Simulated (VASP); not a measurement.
# HfTi2Ge3 (P6/mmm) in VASP: a series of runs

HfTi2Ge3 is run at these levels: PBE; tasks: single point.

All numbers are computed with VASP 6.6.1; they aren't measurements. Logs are shortened: lines on timing, memory, paths and dates and some standing lists are left out, and cuts for length are marked.

## Step 1: The cell of the first run

The structure is hexagonal, space group P6/mmm (No. 191). The conventional cell has a = 4.429 Å, b = 4.429 Å, c = 10.088 Å, α = 90.00°, β = 90.00°, γ = 120.00°. Within 3.5 Å of Hf (site symmetry 6/mmm) lie 2 Ge at 2.63 Å. Ti (site symmetry -6m2) has 3 Ti at 2.56 Å and 9 Ge at 2.56 to 3.51 Å within 3.6 Å. Ge (site symmetry 6/mmm) has 2 Ge at 2.41 Å and 6 Ti at 2.56 Å within 3.2 Å. Within 3.2 Å of Ge (site symmetry 6mm) lie 1 Ge at 2.41 Å and 1 Hf at 2.63 Å.

The cell was generated, and may not be a known phase.

## Step 2: Single point, PBE

File INCAR:

```
SYSTEM = HfTi2Ge3
PREC = Accurate
ENCUT = 500
EDIFF = 1E-6
ISMEAR = 0
SIGMA = 0.2
LREAL = .FALSE.
LASPH = .TRUE.
NELM = 120
ALGO = Normal
ISIF = 2
LWAVE = .FALSE.
LCHARG = .FALSE.
GGA = PE
NBANDS = 47
GGA_COMPAT = .FALSE.
```

File KPOINTS:

```
regular mesh
0
G
  4 4 3
  0 0 0
```

File POSCAR:

```
HfTi2Ge3
1.0
    4.4285599539      0.0000000028      0.0000000000
   -2.2142799794      3.8352454208      0.0000000000
    0.0000000000      0.0000000000     10.0875315329
Hf Ti Ge
1 2 3
Direct
    0.0000000000      0.0000000000      0.0000000000
    0.3333333333      0.6666666667      0.5000000000
    0.6666666667      0.3333333333      0.5000000000
    0.0000000000      0.0000000000      0.5000000000
    0.0000000000      0.0000000000      0.2610677872
    0.0000000000      0.0000000000      0.7389322128
```

Potentials or basis: VASP PAW PBE potentials, release 64 (Hf_pv, Ti_sv, Ge_d).

Started as:

```console
$ cat potpaw_PBE.64/Hf_pv/POTCAR potpaw_PBE.64/Ti_sv/POTCAR potpaw_PBE.64/Ge_d/POTCAR > POTCAR
$ mpirun -np 1 vasp_std > vasp.out
```

OUTCAR:

```text
SYSTEM = HfTi2Ge3
   PREC = Accurate
   ENCUT = 500
   EDIFF = 1E-6
   ISMEAR = 0
   LREAL = .FALSE.
   LASPH = .TRUE.
   NELM = 120
   ISIF = 2
   GGA = PE

 ion  position               nearest neighbor table
   1  0.000  0.000  0.000-   5 2.63   6 2.63
   2  0.333  0.667  0.500-   3 2.56   3 2.56   4 2.56   4 2.56   4 2.56   3 2.56
   3  0.667  0.333  0.500-   2 2.56   2 2.56   4 2.56   4 2.56   4 2.56   2 2.56
   4  0.000  0.000  0.500-   5 2.41   6 2.41   2 2.56   3 2.56   2 2.56   3 2.56   3 2.56   2 2.56

   5  0.000  0.000  0.261-   4 2.41   1 2.63
   6  0.000  0.000  0.739-   4 2.41   1 2.63

  LATTYP: Found a hexagonal cell.
 ALAT       =     4.4285599539
 C/A-ratio  =     2.2778356030

  Lattice vectors:

 A1 = (   4.4285599539,   0.0000000028,   0.0000000000)
 A2 = (  -2.2142799794,   3.8352454208,   0.0000000000)
 A3 = (   0.0000000000,   0.0000000000,  10.0875315329)

Analysis of symmetry for initial positions (statically):
=====================================================================
 Subroutine PRICEL returns:
 Original cell was already a primitive cell.

 Routine SETGRP: Setting up the symmetry group for a
 hexagonal supercell.

 Subroutine GETGRP returns: Found 24 space group operations
 (whereof 24 operations were pure point group operations)
 out of a pool of 24 trial point group operations.

The static configuration has the point symmetry D_6h.

Analysis of symmetry for dynamics (positions and initial velocities):
=====================================================================
 Subroutine PRICEL returns:
 Original cell was already a primitive cell.

 Routine SETGRP: Setting up the symmetry group for a
 hexagonal supercell.

 Subroutine GETGRP returns: Found 24 space group operations
 (whereof 24 operations were pure point group operations)
 out of a pool of 24 trial point group operations.

The dynamic configuration has the point symmetry D_6h.

 Subroutine INISYM returns: Found 24 space group operations
 (whereof 24 operations are pure point group operations),
 and found     1 'primitive' translations

----------------------------------------------------------------------------------------

                                     Primitive cell

  volume of cell :     171.3328

  direct lattice vectors                    reciprocal lattice vectors
     4.428559954  0.000000003  0.000000000     0.225807037  0.130369754  0.000000000
    -2.214279979  3.835245421  0.000000000    -0.000000000  0.260739507  0.000000000
     0.000000000  0.000000000 10.087531533     0.000000000  0.000000000  0.099132280

  length of vectors
     4.428559954  4.428559954 10.087531533     0.260739507  0.260739507  0.099132280

  position of ions in fractional coordinates (direct lattice)
     0.000000000  0.000000000  0.000000000
     0.333333333  0.666666667  0.500000000
     0.666666667  0.333333333  0.500000000
     0.000000000  0.000000000  0.500000000
     0.000000000  0.000000000  0.261067787
     0.000000000  0.000000000  0.738932213

  ion indices of the primitive-cell ions
   primitive index   ion index
                 1           1
                 2           2
                 3           3
                 4           4
                 5           5
                 6           6

----------------------------------------------------------------------------------------

 KPOINTS: regular mesh

Automatic generation of k-mesh.
 Grid dimensions read from file:
 generate k-points for:    4    4    3

 Generating k-lattice:

  Cartesian coordinates                     Fractional coordinates (reciprocal lattice)
     0.056451759  0.032592438  0.000000000     0.250000000  0.000000000  0.000000000
    -0.000000000  0.065184877  0.000000000     0.000000000  0.250000000  0.000000000
     0.000000000  0.000000000  0.033044093     0.000000000  0.000000000  0.333333333

  Length of vectors
     0.065184877  0.065184877  0.033044093

  Shift w.r.t. Gamma in fractional coordinates (k-lattice)
     0.000000000  0.000000000  0.000000000

 Subroutine IBZKPT returns following result:
 ===========================================

 Found      8 irreducible k-points:

 Following reciprocal coordinates:
            Coordinates               Weight
  0.000000  0.000000  0.000000      1.000000
  0.250000 -0.000000  0.000000      6.000000
  0.500000 -0.000000  0.000000      3.000000
  0.250000  0.250000  0.000000      6.000000
  0.000000  0.000000  0.333333      2.000000
  0.250000 -0.000000  0.333333     12.000000
  0.500000 -0.000000  0.333333      6.000000
  0.250000  0.250000  0.333333     12.000000
   k-points           NKPTS =      8   k-points in BZ     NKDIM =      8   number of bands    NBANDS=     47
   number of dos      NEDOS =    301   number of ions     NIONS =      6
   total plane-waves  NPLWV =  81920
   dimension x,y,z NGX =    32 NGY =   32 NGZ =   80
   dimension x,y,z NGXF=    64 NGYF=   64 NGZF=  160
   ions per type =               1   2   3
   NGX,Y,Z   is equivalent  to a cutoff of  12.01, 12.01, 13.18 a.u.
   NGXF,Y,Z  is equivalent  to a cutoff of  24.03, 24.03, 26.37 a.u.
 SYSTEM =  HfTi2Ge3
   PREC   = accura    normal or accurate (medium, high low for compatibility)
   ISTART =      0    job   : 0-new  1-cont  2-samecut
   ICHARG =      2    charge: 1-file 2-atom 10-const
   ISPIN  =      1    spin polarized calculation?
   LNONCOLLINEAR =      F non collinear calculations
   LSORBIT =      F    spin-orbit coupling
   LASPH  =      T    aspherical Exc in radial PAW
   ENCUT  =  500.0 eV  36.75 Ry    6.06 a.u.   8.07  8.07 18.39*2*pi/ulx,y,z
   NELM   =    120;   NELMIN=  2; NELMDL= -5     # of ELM steps
   EDIFF  = 0.1E-05   stopping-criterion for ELM
   LREAL  =      F    real-space projection
   EDIFFG = 0.1E-04   stopping-criterion for IOM
   NSW    =      0    number of steps for IOM
   IBRION =     -1    ionic relax: 0-MD 1-quasi-New 2-CG
   NFREE  =      0    steps in history (QN), initial steepest desc. (CG)
   ISIF   =      2    stress and relaxation
   ISYM   =      2    0-nonsym 1-usesym 2-fastsym
   POTIM  = 0.5000    time-step for ionic-motion
   TEBEG  =    0.0;   TEEND  =   0.0 temperature during run
   PSTRESS=    0.0 pullay stress
   NELECT =      76.0000    total number of electrons
   NUPDOWN=      -1.0000    fix difference up-down
   EMIN   =  10.00;   EMAX   =-10.00  energy-range for DOS
   EFERMI =   0.00;   METHOD = LEGACY
   ISMEAR =     0;   SIGMA  =   0.20  broadening in eV -4-tet -1-fermi 0-gaus
   EFERMI_NEDOS =   21; number of points for ismear=-14 and -15
   IALGO  =     38    algorithm
   IMIX   =      4    mixing-type and parameters
     AMIX     =   0.40;   BMIX     =  1.00
     AMIX_MAG =   1.60;   BMIX_MAG =  1.00
  volume/ion in A,a.u.               =      28.56       192.70
  Fermi-wavevector in a.u.,A,eV,Ry     =   1.248531  2.359381 21.209149  1.558828
  Thomas-Fermi vector in A             =   2.382613
   LORBIT       =      0    0 simple, 1 ext, 2 COOP (PROOUT), +10 PAW based schemes
   GGA     = PE    functional components
   LHFCALC =     F    Hartree Fock is set to
   AEXX    =    0.0000 exact exchange contribution
   IVDW    =     0    specifies the selected vdW correction
   LEPSILON=     F    determine dielectric tensor
   LRPA    =     F    only Hartree local field effects (RPA)
 non-spin polarized calculation
 Gauss-broadening in eV      SIGMA  =   0.20
  energy-cutoff  :      500.00
  volume of cell :      171.33
 maximum number of plane-waves:      4370
   NGX = 17   NGY = 17   NGZ = 37

 number of electron      75.9999965 magnetization

 Free energy of the ion-electron system (eV)
  ---------------------------------------------------
  ext. energy  EPLUGINS =         0.00000000
  ---------------------------------------------------
  free energy    TOTEN  =       -33.08935797 eV

  energy without entropy =      -32.92726626  energy(sigma->0) =      -33.00831212

 E-fermi :   3.2669     XC(G=0):  -9.0637

 val. band max:        3.2576468134   @ k =   0.5000  -0.0000   0.0000
 cond. band min:       3.2718969349   @ k =   0.2500  -0.0000   0.3333
 fundamental gap:      0.0142501216
 Fermi energy:         3.2668992664

 k-point     1 :       0.0000    0.0000    0.0000
  band No.  band energies     occupation
      1     -53.5155      2.00000
      2     -53.2592      2.00000
      3     -30.0306      2.00000
      4     -30.0306      2.00000
      5     -29.9231      2.00000
      6     -29.7244      2.00000
[... 39 lines left out ...]
     46       5.1679      0.00000
     47       5.1679      0.00000

 k-point     2 :       0.2500   -0.0000    0.0000
  band No.  band energies     occupation
      1     -53.4833      2.00000
      2     -53.2924      2.00000
      3     -30.0664      2.00000
      4     -29.9618      2.00000
      5     -29.8980      2.00000
      6     -29.7497      2.00000
[... 39 lines left out ...]
     46       5.1198      0.00000
     47       5.2762      0.00000

 k-point     3 :       0.5000   -0.0000    0.0000
  band No.  band energies     occupation
      1     -53.4309      2.00000
      2     -53.3458      2.00000
      3     -30.0989      2.00000
      4     -29.8793      2.00000
      5     -29.8572      2.00000
      6     -29.7906      2.00000
[... 39 lines left out ...]
     46       5.1061      0.00000
     47       5.4578      0.00000

 k-point     4 :       0.2500    0.2500    0.0000
  band No.  band energies     occupation
      1     -53.4310      2.00000
      2     -53.3457      2.00000
      3     -30.1277      2.00000
      4     -29.8571      2.00000
      5     -29.8138      2.00000
      6     -29.7907      2.00000
[... 39 lines left out ...]
     46       5.0794      0.00000
     47       5.1561      0.00000

 k-point     5 :       0.0000    0.0000    0.3333
  band No.  band energies     occupation
      1     -53.5155      2.00000
      2     -53.2592      2.00000
      3     -30.0306      2.00000
      4     -30.0306      2.00000
      5     -29.9231      2.00000
      6     -29.7243      2.00000
[... 39 lines left out ...]
     46       5.3745      0.00000
     47       5.8505      0.00000

 k-point     6 :       0.2500   -0.0000    0.3333
  band No.  band energies     occupation
      1     -53.4833      2.00000
      2     -53.2924      2.00000
      3     -30.0664      2.00000
      4     -29.9618      2.00000
      5     -29.8980      2.00000
      6     -29.7497      2.00000
[... 39 lines left out ...]
     46       5.0447      0.00000
     47       5.4035      0.00000

 k-point     7 :       0.5000   -0.0000    0.3333
  band No.  band energies     occupation
      1     -53.4309      2.00000
      2     -53.3458      2.00000
      3     -30.0989      2.00000
      4     -29.8793      2.00000
      5     -29.8572      2.00000
      6     -29.7906      2.00000
[... 39 lines left out ...]
     46       5.0833      0.00000
     47       5.1054      0.00000

 k-point     8 :       0.2500    0.2500    0.3333
  band No.  band energies     occupation
      1     -53.4310      2.00000
      2     -53.3457      2.00000
      3     -30.1277      2.00000
      4     -29.8571      2.00000
      5     -29.8138      2.00000
      6     -29.7907      2.00000
[... 39 lines left out ...]
     46       5.1464      0.00000
     47       5.2670      0.00000

------------------------ aborting loop because EDIFF is reached ----------------------------------------

  FORCE on cell =-STRESS in cart. coord.  units (eV):
  Direction    XX          YY          ZZ          XY          YZ          ZX
  --------------------------------------------------------------------------------------
  -------------------------------------------------------------------------------------
  Total       -0.0325666     -0.0325666      0.1446737      0.0000000     -0.0000000      0.0000000
  in kB       -0.3045386     -0.3045386      1.3528810      0.0000000     -0.0000000      0.0000000
  external PRESSURE =       0.2479346 kB  Pullay stress =       0.0000000 kB

 VOLUME and BASIS-vectors are now :
 -----------------------------------------------------------------------------
  energy-cutoff  :      500.00
  volume of cell :      171.33
      direct lattice vectors                 reciprocal lattice vectors
     4.428559954  0.000000003  0.000000000     0.225807037  0.130369754  0.000000000
    -2.214279979  3.835245421  0.000000000    -0.000000000  0.260739507  0.000000000
     0.000000000  0.000000000 10.087531533     0.000000000  0.000000000  0.099132280

 POSITION                                       TOTAL-FORCE (eV/Angst)
 -----------------------------------------------------------------------------------
      0.00000      0.00000      0.00000         0.000000      0.000000      0.000000
     -0.00000      2.55683      5.04377         0.000000     -0.000000      0.000000
      2.21428      1.27842      5.04377        -0.000000      0.000000      0.000000
      0.00000      0.00000      5.04377         0.000000      0.000000      0.000000
      0.00000      0.00000      2.63353        -0.000000      0.000000     -0.036586
      0.00000      0.00000      7.45400         0.000000     -0.000000      0.036586
 -----------------------------------------------------------------------------------
    total drift:                                0.000000     -0.000000     -0.000000

  FREE ENERGIE OF THE ION-ELECTRON SYSTEM (eV)
  ---------------------------------------------------
  free  energy   TOTEN  =       -33.0893579748 eV

  energy  without entropy=      -32.9272662624  energy(sigma->0) =      -33.00831212
```

It took 93 s on 1 thread of Intel Xeon 8481C, shared host; peak memory 0.3 GiB.

What came out:

- Free energy: -33.0894 eV
- Pressure: 0.0 GPa
- Largest force: 0.037 eV/Å
- Band gap on the k mesh: zero (bands 38 and 39 overlap by 0.36 eV)

Forces in eV/Å, atoms in the order of the input:
```
Hf   0.000  0.000  0.000
Ti   0.000  0.000  0.000
Ti   0.000  0.000  0.000
Ge   0.000  0.000  0.000
Ge   0.000  0.000 -0.037
Ge   0.000  0.000  0.037
```

Levels at points of the mesh, in eV from the Fermi level:
| k point | band 35 | band 36 | band 37 | band 38 | band 39 | band 40 | band 41 | band 42 |
| --- | --- | --- | --- | --- | --- | --- | --- | --- |
| (0.00, 0.00, 0.00) | -0.07 | -0.07 | -0.07 | -0.07 | 0.58 | 0.58 | 0.77 | 0.77 |
| (0.50, 0.00, 0.00) | -1.34 | -1.29 | -0.70 | -0.06 | -0.01 | 0.31 | 0.44 | 0.87 |

Caveat: the k points lie up to 0.41 Å⁻¹ apart; spin-orbit coupling is left out, which moves the levels of the heavy elements.

(Part 1 of 2 ends here.)

The gap in the log of VASP goes by the Fermi energy; the results here count the filled bands.